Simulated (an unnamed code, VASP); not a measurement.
## One calculation of Te, two programs

```
Te
1.0
     2.30590    1.33131    1.74168
    -2.30590    1.33131    1.74168
     0.00000   -2.66263    1.74168
Te
1
Direct
  0.50000 0.50000 0.50000
```

Change from the starting cell: strain +0.000 along x and y, +0.030 along z, atoms carried along.

Alike in both runs: task single point; functional r2SCAN; k mesh 15 × 15 × 15; occupations gaussian, width 0.15 eV; no spin polarisation.

|  | VASP | unnamed code |
| --- | --- | --- |
| version | VASP 6.6.1 | unnamed code |
| potentials or method | VASP PAW PBE potentials, release 64 (Te) | scalar-relativistic, plane waves, PAW |
| plane-wave cutoff (eV) | 520 | 500 |
| valence electrons in the cell | 6 | 16 |

|  | VASP | unnamed code | unnamed code less VASP |
| --- | --- | --- | --- |
| gap on the k mesh at the Fermi level (eV) | none | none | - |
| pressure (GPa) | 0.2 | 0.2 | +0.04 |
| traceless stress, the component that is largest in VASP (GPa) | 0.20 | 0.20 | -0.001 |

VASP's potentials were made for PBE, not for r2SCAN. A gap of «none» marks a metal or a gap that the smearing closes. The functional is the same, so the differences come from potentials, cutoffs and numerics. VASP's potentials hold 6 valence electrons a cell and the unnamed code's 16, so a difference there can come from the potentials and not from the codes.

Spin-orbit coupling is off throughout.
